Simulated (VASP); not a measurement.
Write the native input for VASP 6.6.1 that does the following.

* Task: single point
* Functional: LDA
* Potentials or basis: VASP PAW LDA potentials, release 64 (Sn_d)
* Cutoff: 500 eV
* k mesh: 6 × 6 × 6
* Occupations: fermi-dirac, width 0.05 eV
* Spin: no spin polarisation
* Dipole correction: no
* Further INCAR settings: ALGO = Normal; EDIFF = 1e-06; NBANDS = 21

The structure of Sn lies in POSCAR:

```
Sn
1.0
    0.0000000000      3.2697510000      3.2697510000
    3.2697510000      0.0000000000      3.2697510000
    3.2697510000      3.2697510000      0.0000000000
Sn
2
Direct
    0.0000000000      0.0000000000      0.0000000000
    0.2500000000      0.2500000000      0.2500000000
```

This isn't the form of Sn at room conditions, which is tetragonal (white tin).

These files were run (other wordings do the same):

INCAR

```
ALGO     = Normal         # electronic algorithm
EDIFF    = 1E-6           # SCF threshold, eV
ENCUT    = 500            # plane-wave cutoff, eV
GGA      = CA             # functional
GGA_COMPAT= F            
ISIF     = 2              # what is computed and relaxed
ISMEAR   = -1             # smearing method
LASPH    = T              # aspherical terms in the spheres
LCHARG   = F              # write CHGCAR
LREAL    = F              # projectors in reciprocal space
LWAVE    = F              # write WAVECAR
NBANDS   = 21             # bands
NELM     = 120            # most SCF steps
PREC     = Accurate       # precision mode
SIGMA    = 0.05           # smearing width, eV
```

KPOINTS

```
k-points
0
Gamma
  6 6 6
```

Potentials or basis: VASP PAW LDA potentials, release 64 (Sn_d).

Command:

```sh
$ cat potpaw_LDA.64/Sn_d/POTCAR > POTCAR
$ mpirun -np 1 vasp_std > vasp.out
```

Results of the run:

```json
{
 "Pressure": "-1.2 GPa",
 "Band gap on the k mesh": "zero (bands 14 and 15 overlap by 0.23 eV)"
}
```

Caveat: spin-orbit coupling is left out, which moves the levels of the heavy elements.

Wall time 19 s on 1 thread of Intel Xeon 8259CL (shared host), peak memory 0.17 GiB.
